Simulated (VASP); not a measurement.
# Zn16SeO15 (a cell with a defect) in VASP: notebook

Zn16SeO15 (a cell with a defect) is run at these levels: PBE; tasks: single point, relaxation of the atoms.

Everything below comes from runs of VASP 6.6.1. Logs are shortened: lines on timing, memory, paths and dates and some standing lists are left out, and cuts for length are marked.

## 1. The cell of the first run

The cell holds a defect, 32 atoms: a = 6.499 Å, b = 6.499 Å, c = 10.411 Å, α = 90.00°, β = 90.00°, γ = 120.00°.

## 2. Single point, PBE

Contents of INCAR:

```
ALGO = Normal
EDIFF = 1E-7
ENCUT = 520
GGA = PE
ISIF = 2
ISMEAR = -1
LASPH = T
LCHARG = F
LREAL = Auto
LUSENCCL = F
LWAVE = F
NBANDS = 166
NELM = 60
PREC = Accurate
SIGMA = 0.01
```

Contents of KPOINTS:

```
k-points
0
Gamma
  3 3 2
```

Contents of POSCAR:

```
Zn16SeO15
1.0
    6.4986160000      0.0000000000      0.0000000000
   -3.2493080000      5.6279665454      0.0000000000
    0.0000000000      0.0000000000     10.4114180000
Zn Se O
16 1 15
Direct
    0.1483646780      0.3516353220      0.2657696352
    0.1635513063      0.3364486937      0.7408639443
    0.1483646780      0.7967293560      0.2657696352
    0.1635513063      0.8271026127      0.7408639443
    0.7032706440      0.3516353220      0.2657696352
    0.6728973873      0.3364486937      0.7408639443
    0.6666666667      0.8333333333      0.2432448913
    0.6666666667      0.8333333333      0.7608526707
    0.3333333333      0.1666666667     -0.0445657291
    0.3333333333      0.1666666667      0.4978372684
    0.3274529059      0.6637264529      0.0004035055
    0.3443275192      0.6721637596      0.5042279888
    0.8362735471      0.1725470941      0.0004035055
    0.8278362404      0.1556724808      0.5042279888
    0.8362735471      0.6637264529      0.0004035055
    0.8278362404      0.6721637596      0.5042279888
    0.3333333333      0.1666666667      0.1785217769
    0.3333333333      0.1666666667      0.6899941426
    0.3320461959      0.6660230980      0.1902536649
    0.3422379095      0.6711189547      0.6911119631
    0.8339769020      0.1679538041      0.1902536649
    0.8288810453      0.1577620905      0.6911119631
    0.8339769020      0.6660230980      0.1902536649
    0.8288810453      0.6711189547      0.6911119631
    0.1633696155      0.3366303845      0.4526216876
    0.1609684813      0.3390315187      0.9290184565
    0.1633696155      0.8267392310      0.4526216876
    0.1609684813      0.8219369626      0.9290184565
    0.6732607690      0.3366303845      0.4526216876
    0.6780630374      0.3390315187      0.9290184565
    0.6666666667      0.8333333333      0.4345564146
    0.6666666667      0.8333333333      0.9488260269
```

Potentials or basis: VASP PAW PBE potentials, release 64 (Zn, Se, O).

The run is started by

```sh
$ cat potpaw_PBE.64/Zn/POTCAR potpaw_PBE.64/Se/POTCAR potpaw_PBE.64/O/POTCAR > POTCAR
$ mpirun -np 1 vasp_std > vasp.out
```

OUTCAR:

```text
EDIFF = 1E-7
   ENCUT = 520
   GGA = PE
   ISIF = 2
   ISMEAR = -1
   LASPH = T
   LREAL = Auto
   NELM = 60
   PREC = Accurate

 ion  position               nearest neighbor table
   1  0.148  0.352  0.266-  19 1.94  21 1.94  25 1.95  17 2.27   3 2.89   5 2.89
   2  0.164  0.336  0.741-  20 1.95  22 1.95  26 1.96  18 1.98   9 2.94
   3  0.148  0.797  0.266-  19 1.94  23 1.94  27 1.95  17 2.27   1 2.89   5 2.89
   4  0.164  0.827  0.741-  24 1.95  20 1.95  28 1.96  18 1.98   9 2.94
   5  0.703  0.352  0.266-  21 1.94  23 1.94  29 1.95  17 2.27   3 2.89   1 2.89
   6  0.673  0.336  0.741-  24 1.95  22 1.95  30 1.96  18 1.98   9 2.94
   7  0.667  0.833  0.243-  23 1.96  21 1.96  19 1.96  31 1.99
   8  0.667  0.833  0.761-  32 1.96  22 1.96  24 1.96  20 1.96
   9  0.333  0.167  0.955-  26 1.96  28 1.96  30 1.96  17 2.32   4 2.94   2 2.94   6 2.94
  10  0.333  0.167  0.498-  25 1.97  27 1.97  29 1.97  18 2.00
  11  0.327  0.664  0.000-  26 1.97  28 1.97  19 1.98  32 1.98
  12  0.344  0.672  0.504-  20 1.95  31 1.95  25 1.97  27 1.97
  13  0.836  0.173  0.000-  26 1.97  30 1.97  21 1.98  32 1.98
  14  0.828  0.156  0.504-  22 1.95  31 1.95  29 1.97  25 1.97
  15  0.836  0.664  0.000-  30 1.97  28 1.97  23 1.98  32 1.98
[... 15 lines left out ...]
  31  0.667  0.833  0.435-  16 1.95  14 1.95  12 1.95   7 1.99
  32  0.667  0.833  0.949-   8 1.96  13 1.98  15 1.98  11 1.98

  LATTYP: Found a hexagonal cell.
 ALAT       =     6.4986160000
 C/A-ratio  =     1.6020977390

  Lattice vectors:

 A1 = (   6.4986160000,   0.0000000000,   0.0000000000)
 A2 = (  -3.2493080000,   5.6279665454,   0.0000000000)
 A3 = (   0.0000000000,   0.0000000000,  10.4114180000)

Analysis of symmetry for initial positions (statically):
=====================================================================
 Subroutine PRICEL returns:
 Original cell was already a primitive cell.

 Routine SETGRP: Setting up the symmetry group for a
 hexagonal supercell.

 Subroutine GETGRP returns: Found  6 space group operations
 (whereof  2 operations were pure point group operations)
 out of a pool of 24 trial point group operations.

The static configuration has the point symmetry C_1h.
 The point group associated with its full space group is C_3v.

Analysis of symmetry for dynamics (positions and initial velocities):
=====================================================================
 Subroutine PRICEL returns:
 Original cell was already a primitive cell.

 Routine SETGRP: Setting up the symmetry group for a
 hexagonal supercell.
[... 151 lines left out ...]
   IBRION =     -1    ionic relax: 0-MD 1-quasi-New 2-CG
   NFREE  =      0    steps in history (QN), initial steepest desc. (CG)
   ISIF   =      2    stress and relaxation
   ISYM   =      2    0-nonsym 1-usesym 2-fastsym
   POTIM  = 0.5000    time-step for ionic-motion
   TEBEG  =    0.0;   TEEND  =   0.0 temperature during run
   PSTRESS=    0.0 pullay stress
   NELECT =     288.0000    total number of electrons
   NUPDOWN=      -1.0000    fix difference up-down
   EMIN   =  10.00;   EMAX   =-10.00  energy-range for DOS
   EFERMI =   0.00;   METHOD = LEGACY
   ISMEAR =    -1;   SIGMA  =   0.01  broadening in eV -4-tet -1-fermi 0-gaus
   EFERMI_NEDOS =   21; number of points for ismear=-14 and -15
   IALGO  =     38    algorithm
   IMIX   =      4    mixing-type and parameters
     AMIX     =   0.40;   BMIX     =  1.00
     AMIX_MAG =   1.60;   BMIX_MAG =  1.00
  volume/ion in A,a.u.               =      11.90        80.30
  Fermi-wavevector in a.u.,A,eV,Ry     =   1.491574  2.818667 30.270160  2.224794
  Thomas-Fermi vector in A             =   2.604212
   LORBIT       =      0    0 simple, 1 ext, 2 COOP (PROOUT), +10 PAW based schemes
   GGA     = PE    functional components
   LHFCALC =     F    Hartree Fock is set to
   AEXX    =    0.0000 exact exchange contribution
   IVDW    =     0    specifies the selected vdW correction
   LEPSILON=     F    determine dielectric tensor
   LRPA    =     F    only Hartree local field effects (RPA)
 non-spin polarized calculation
  energy-cutoff  :      520.00
  volume of cell :      380.79
 maximum number of plane-waves:     10266
   NGX = 25   NGY = 25   NGZ = 39

 number of electron     288.0000006 magnetization

 Free energy of the ion-electron system (eV)
  ---------------------------------------------------
  ext. energy  EPLUGINS =         0.00000000
  ---------------------------------------------------
  free energy    TOTEN  =      -137.35797793 eV

  energy without entropy =     -137.35797792  energy(sigma->0) =     -137.35797792

 E-fermi :   2.3042     XC(G=0): -11.0525

 val. band max:        2.1375498420   @ k =   0.0000   0.0000   0.0000
 cond. band min:       2.4604780078   @ k =   0.0000   0.0000   0.0000
 fundamental gap:      0.3229281659
 Fermi energy:         2.3041716859

 k-point     1 :       0.0000    0.0000    0.0000
  band No.  band energies     occupation
      1     -16.7060      2.00000
      2     -16.3207      2.00000
      3     -16.2486      2.00000
      4     -16.0808      2.00000
      5     -16.0808      2.00000
      6     -16.0323      2.00000
[... 943 lines left out ...]
    155       8.2989      0.00000
    156       8.5852      0.00000
 [bands above 156 left out]

------------------------ aborting loop because EDIFF is reached ----------------------------------------

  FORCE on cell =-STRESS in cart. coord.  units (eV):
  Direction    XX          YY          ZZ          XY          YZ          ZX
  --------------------------------------------------------------------------------------
  -------------------------------------------------------------------------------------
  Total       28.2557822     28.2557822     30.3799038     -0.0000000      0.0000000     -0.0000000
  in kB      118.8873510    118.8873510    127.8246790     -0.0000000      0.0000000     -0.0000000
  external PRESSURE =     121.8664603 kB  Pullay stress =       0.0000000 kB

 VOLUME and BASIS-vectors are now :
 -----------------------------------------------------------------------------
  energy-cutoff  :      520.00
  volume of cell :      380.79
      direct lattice vectors                 reciprocal lattice vectors
     6.498616000  0.000000000  0.000000000     0.153878918  0.088842035 -0.000000000
    -3.249308000  5.627966545  0.000000000     0.000000000  0.177684070  0.000000000
     0.000000000  0.000000000 10.411418000     0.000000000 -0.000000000  0.096048396

 POSITION                                       TOTAL-FORCE (eV/Angst)
 -----------------------------------------------------------------------------------
     -0.17841      1.97899      2.76704         0.034490     -0.019913     -0.000780
     -0.03037      1.89352      7.71344         0.002712     -0.001566     -0.012454
     -1.62465      4.48397      2.76704        -0.000000      0.039826     -0.000780
     -1.62465      4.65491      7.71344         0.000000      0.003131     -0.012454
      3.42771      1.97899      2.76704        -0.034490     -0.019913     -0.000780
      3.27968      1.89352      7.71344        -0.002712     -0.001566     -0.012454
[... 24 lines left out ...]
      1.62465      4.68997      4.52435         0.000000      0.000000     -0.012008
      1.62465      4.68997      9.87862         0.000000      0.000000      0.035602
 -----------------------------------------------------------------------------------
    total drift:                                0.000008     -0.000000     -0.046779

  FREE ENERGIE OF THE ION-ELECTRON SYSTEM (eV)
  ---------------------------------------------------
  free  energy   TOTEN  =      -137.3579779270 eV

  energy  without entropy=     -137.3579779207  energy(sigma->0) =     -137.35797792
```

Run time: 4.4 min. Hardware: 1 × NVIDIA H100 80GB with 1 thread of AMD EPYC 7R13 (Zen 3), shared host; peak memory 1.5 GiB.

Results:

- Free energy: -137.3580 eV
- Pressure: 12.2 GPa
- Largest force: 0.040 eV/Å
- Band gap on the k mesh: 0.32 eV

Forces in eV/Å, atoms in the order of the input:
```
Zn   0.034 -0.020 -0.001
Zn   0.003 -0.002 -0.012
Zn   0.000  0.040 -0.001
Zn   0.000  0.003 -0.012
Zn  -0.034 -0.020 -0.001
Zn  -0.003 -0.002 -0.012
Zn   0.000  0.000 -0.013
Zn   0.000  0.000  0.011
Zn   0.000  0.000  0.003
Zn   0.000  0.000  0.009
Zn   0.000  0.000  0.010
Zn   0.003  0.001 -0.009
Zn   0.000  0.000  0.010
Zn   0.000 -0.003 -0.009
Zn   0.000  0.000  0.010
Zn  -0.003  0.001 -0.009
Se   0.000  0.000 -0.029
O    0.000  0.000  0.008
O    0.014  0.008 -0.011
O    0.011  0.006  0.003
O    0.000 -0.016 -0.011
O    0.000 -0.013  0.003
O   -0.014  0.008 -0.011
O   -0.011  0.006  0.003
O    0.004 -0.002  0.016
O   -0.022  0.013  0.000
O    0.000  0.005  0.016
O    0.000 -0.026  0.000
O   -0.004 -0.002  0.016
O    0.022  0.013  0.000
O    0.000  0.000 -0.012
O    0.000  0.000  0.036
```

Caveat: semilocal functionals underestimate gaps, and a narrow one can read as zero.

## 3. Relaxation of the atoms, PBE

Contents of INCAR:

```
PREC = Accurate ; ENCUT = 520
EDIFF = 1E-6 ; ISMEAR = -1
SIGMA = 0.01 ; LREAL = Auto
LASPH = T ; NELM = 60
ALGO = Normal ; ISIF = 2
LWAVE = F ; LCHARG = F
GGA = PE ; IBRION = 2
NSW = 60 ; EDIFFG = -0.03
LUSENCCL = F
```

Contents of KPOINTS:

```
Automatic mesh
0
Gamma
  3 3 2
```

Contents of POSCAR:

```
Zn16SeO15
1.0
    6.4986160000      0.0000000000      0.0000000000
   -3.2493080000      5.6279665454      0.0000000000
    0.0000000000      0.0000000000     10.4114180000
Zn Se O
16 1 15
Direct
    0.1666666666      0.3333333334      0.2500000000
    0.1666666666      0.3333333334      0.7500000000
    0.1666666666      0.8333333334      0.2500000000
    0.1666666666      0.8333333334      0.7500000000
    0.6666666666      0.3333333334      0.2500000000
    0.6666666666      0.3333333334      0.7500000000
    0.6666666666      0.8333333334      0.2500000000
    0.6666666666      0.8333333334      0.7500000000
    0.3333333334      0.1666666666      0.0000000000
    0.3333333334      0.1666666666      0.5000000000
    0.3333333334      0.6666666666      0.0000000000
    0.3333333334      0.6666666666      0.5000000000
    0.8333333334      0.1666666666      0.0000000000
    0.8333333334      0.1666666666      0.5000000000
    0.8333333334      0.6666666666      0.0000000000
    0.8333333334      0.6666666666      0.5000000000
    0.3333333334      0.1666666666      0.1895050000
    0.3333333334      0.1666666666      0.6895050000
    0.3333333334      0.6666666666      0.1895050000
    0.3333333334      0.6666666666      0.6895050000
    0.8333333334      0.1666666666      0.1895050000
    0.8333333334      0.1666666666      0.6895050000
    0.8333333334      0.6666666666      0.1895050000
    0.8333333334      0.6666666666      0.6895050000
    0.1666666666      0.3333333334      0.4395050000
    0.1666666666      0.3333333334      0.9395050000
    0.1666666666      0.8333333334      0.4395050000
    0.1666666666      0.8333333334      0.9395050000
    0.6666666666      0.3333333334      0.4395050000
    0.6666666666      0.3333333334      0.9395050000
    0.6666666666      0.8333333334      0.4395050000
    0.6666666666      0.8333333334      0.9395050000
```

Potentials or basis: VASP PAW PBE potentials, release 64 (Zn, Se, O).

The run is started by

```sh
$ cat potpaw_PBE.64/Zn/POTCAR potpaw_PBE.64/Se/POTCAR potpaw_PBE.64/O/POTCAR > POTCAR
$ mpirun -np 1 vasp_std > vasp.out
```

It took 53 min on 1 × NVIDIA H100 80GB with 1 thread of AMD EPYC 7R13 (Zen 3), shared host; peak memory 1.6 GiB.

It converged, with:

- Free energy: -137.3596 eV
- Energy gained by relaxing: 114.2 meV/atom
- Ionic steps: 23
- Pressure after relaxing: 12.1 GPa
- Largest force after relaxing: 0.023 eV/Å
- Band gap on the k mesh: 0.33 eV

Forces on the atoms (eV/Å):
```
Zn   0.013 -0.007  0.004
Zn   0.006 -0.004  0.010
Zn   0.000  0.015  0.004
Zn   0.000  0.007  0.010
Zn  -0.013 -0.007  0.004
Zn  -0.006 -0.004  0.010
Zn   0.000  0.000 -0.004
Zn   0.000  0.000 -0.019
Zn   0.000  0.000 -0.019
Zn   0.000  0.000 -0.009
Zn   0.002  0.001  0.006
Zn   0.001  0.000 -0.007
Zn   0.000 -0.003  0.006
Zn   0.000 -0.001 -0.007
Zn  -0.002  0.001  0.006
Zn  -0.001  0.000 -0.007
Se   0.000  0.000 -0.023
O    0.000  0.000 -0.004
O   -0.003 -0.002  0.009
O   -0.005 -0.003  0.001
O    0.000  0.004  0.009
O    0.000  0.006  0.001
O    0.003 -0.002  0.009
O    0.005 -0.003  0.001
O    0.004 -0.003  0.000
O    0.000  0.000  0.008
O    0.000  0.005  0.000
O    0.000  0.000  0.008
O   -0.004 -0.003  0.000
O    0.000  0.000  0.008
O    0.000  0.000 -0.003
O    0.000  0.000 -0.010
```

Stress tensor (GPa, compression positive):
```
11.81  0.00  0.00
 0.00 11.81  0.00
 0.00  0.00 12.69
```

Step by step:
```tsv
step	energy change (eV)	largest force (eV/Å)	pressure (GPa)
1	0.0000	7.3232	15.98
2	-2.9805	1.3609	13.05
3	-3.1733	0.9884	13.16
4	-3.1744	1.0026	13.10
5	-3.4330	0.3448	12.67
6	-3.4584	0.3857	12.55
7	-3.5261	0.2306	12.52
8	-3.5519	0.3075	12.45
9	-3.5884	0.2548	12.41
10	-3.5913	0.3910	12.38
11	-3.6172	0.2715	12.35
12	-3.6233	0.2053	12.33
13	-3.6391	0.1247	12.27
14	-3.6413	0.1282	12.23
15	-3.6499	0.0767	12.15
16	-3.6500	0.0809	12.14
17	-3.6519	0.0683	12.13
18	-3.6520	0.0594	12.13
19	-3.6531	0.0476	12.12
20	-3.6532	0.0425	12.12
21	-3.6539	0.0361	12.11
22	-3.6547	0.0526	12.10
23	-3.6552	0.0234	12.10
```

Final structure:
```
Zn Se O
1.0
     6.49862    0.00000    0.00000
    -3.24931    5.62797    0.00000
     0.00000    0.00000   10.41142
Zn Se O
16 1 15
Direct
  0.14902 0.35098 0.26603
  0.16304 0.33696 0.74022
  0.14902 0.79804 0.26603
  0.16304 0.82608 0.74022
  0.70196 0.35098 0.26603
  0.67392 0.33696 0.74022
  0.66667 0.83333 0.24228
  0.66667 0.83333 0.76256
  0.33333 0.16667 0.95407
  0.33333 0.16667 0.49907
  0.32661 0.66330 0.00073
  0.34500 0.67250 0.50398
  0.83670 0.17339 0.00073
  0.82750 0.15500 0.50398
  0.83670 0.66330 0.00073
  0.82750 0.67250 0.50398
  0.33333 0.16667 0.17720
  0.33333 0.16667 0.69113
  0.33156 0.66578 0.19049
  0.34347 0.67173 0.69093
  0.83422 0.16844 0.19049
  0.82827 0.15653 0.69093
  0.83422 0.66578 0.19049
  0.82827 0.67173 0.69093
  0.16353 0.33647 0.45305
  0.16066 0.33934 0.92849
  0.16353 0.82706 0.45305
  0.16066 0.82131 0.92849
  0.67294 0.33647 0.45305
  0.67869 0.33934 0.92849
  0.66667 0.83333 0.43366
  0.66667 0.83333 0.95038
```

Levels at points of the mesh, in eV from the valence-band top:
| k point | band 140 | band 141 | band 142 | band 143 | band 144 | band 145 | band 146 | band 147 | band 148 | band 149 |
| --- | --- | --- | --- | --- | --- | --- | --- | --- | --- | --- |
| (0.00, 0.00, 0.00) | -0.72 | -0.72 | -0.53 | 0.00 | 0.00 | 0.33 | 2.92 | 3.06 | 4.30 | 4.56 |
| (0.00, 0.00, 0.50) | -1.02 | -0.70 | -0.70 | -0.01 | -0.01 | 1.40 | 1.61 | 3.78 | 4.13 | 4.47 |

Caveat: semilocal functionals underestimate gaps, and a narrow one can read as zero.
